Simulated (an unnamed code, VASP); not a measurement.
**Two plane-wave programs on BeZn3Te4**

The input INCAR:

```
  ALGO = Normal
  EDIFF = 1E-6
  ENCUT = 520
  GGA = PE
  ISIF = 2
  ISMEAR = 0
  LASPH = True
  LCHARG = True
  LELF = True
  LREAL = False
  LVHAR = True
  LWAVE = False
  NBANDS = 41
  NELM = 60
  PREC = Accurate
  SIGMA = 0.1
```

The input KPOINTS:

```
k-points
0
Gamma
  2 2 2
```

File POSCAR:

```
BeZn3Te4
1.0
    6.0482720000      0.0000000000      0.0000000000
    0.0000000000      6.0482720000      0.0000000000
    0.0000000000      0.0000000000      6.0482720000
Be Zn Te
1 3 4
Direct
    0.5000000000      0.5000000000      0.5000000000
    0.0000000000      0.0000000000      0.5000000000
    0.0000000000      0.5000000000      0.0000000000
    0.5000000000      0.0000000000      0.0000000000
    0.2623040000      0.2623040000      0.2623040000
    0.2623040000      0.7376960000      0.7376960000
    0.7376960000      0.2623040000      0.7376960000
    0.7376960000      0.7376960000      0.2623040000
```

Input for the unnamed code:

```yaml
crystal:
  lattice:
    - [6.048272, 0.0, 0.0]
    - [0.0, 6.048272, 0.0]
    - [0.0, 0.0, 6.048272]
  atoms:
    - { symbol: Be, position: [0.5, 0.5, 0.5] }
    - { symbol: Zn, position: [0.0, 0.0, 0.5] }
    - { symbol: Zn, position: [0.0, 0.5, 0.0] }
    - { symbol: Zn, position: [0.5, 0.0, 0.0] }
    - { symbol: Te, position: [0.262304, 0.262304, 0.262304] }
    - { symbol: Te, position: [0.262304, 0.737696, 0.737696] }
    - { symbol: Te, position: [0.737696, 0.262304, 0.737696] }
    - { symbol: Te, position: [0.737696, 0.737696, 0.262304] }
basis:
  ecutwfc: 420
kpoints:
  mp_grid: { grid: [2, 2, 2] }
hamiltonian:
  xc: pbe
scf:
  occupations: { method: gaussian, width: 0.1 }
  lower_state_search: "off"
output:
  forces: true
  stress: true
  eigenvalues: true
```

Alike in both runs: task single point; functional PBE; k mesh 2 × 2 × 2; occupations gaussian, width 0.1 eV; no spin polarisation.

|  | VASP | unnamed code |
| --- | --- | --- |
| version | VASP 6.6.1 | unnamed code |
| potentials or method | VASP PAW PBE potentials, release 64 (Be, Zn, Te) | scalar-relativistic, plane waves, PAW |
| plane-wave cutoff (eV) | 520 | 420 |
| valence electrons in the cell | 62 | 102 |

```csv
,VASP,unnamed code,unnamed code less VASP
gap on the k mesh at the Fermi level (eV),1.60,1.60,+0.001
least direct gap on the mesh (eV),1.60,1.60,+0.001
pressure (GPa),0.5,0.4,-0.09
rms of the force components (eV/Å),0.006,0.007,+0.0001
```

Atom by atom the forces differ by 0.000 eV/Å (rms over components). The functional is the same, so the differences come from potentials, cutoffs and numerics. VASP's potentials hold 62 valence electrons a cell and the unnamed code's 102, so a difference there can come from the potentials and not from the codes.

The k mesh is coarse, so the values compare programs but aren't converged. Neither program's run includes spin-orbit coupling.

Cost of the runs:

|  | unnamed code | VASP |
| --- | --- | --- |
| wall time | 1.2 s | not given |
| run on | 4 threads | 1 core |
| processor | Intel Xeon 6975P-C (Granite Rapids) | Intel Xeon Platinum 8488C (Sapphire Rapids) |
| launch command | `dft run input.yaml --threads 4 --pin off --max-ram 8192MiB --backend cpu --events-out ev --progress --plain --runs-dir out` | `mpirun -np 1 vasp_std > vasp.out` |

Each run was timed once on a shared host, so it is rough. A run may also have computed things that aren't shown. The unnamed code was a development build.
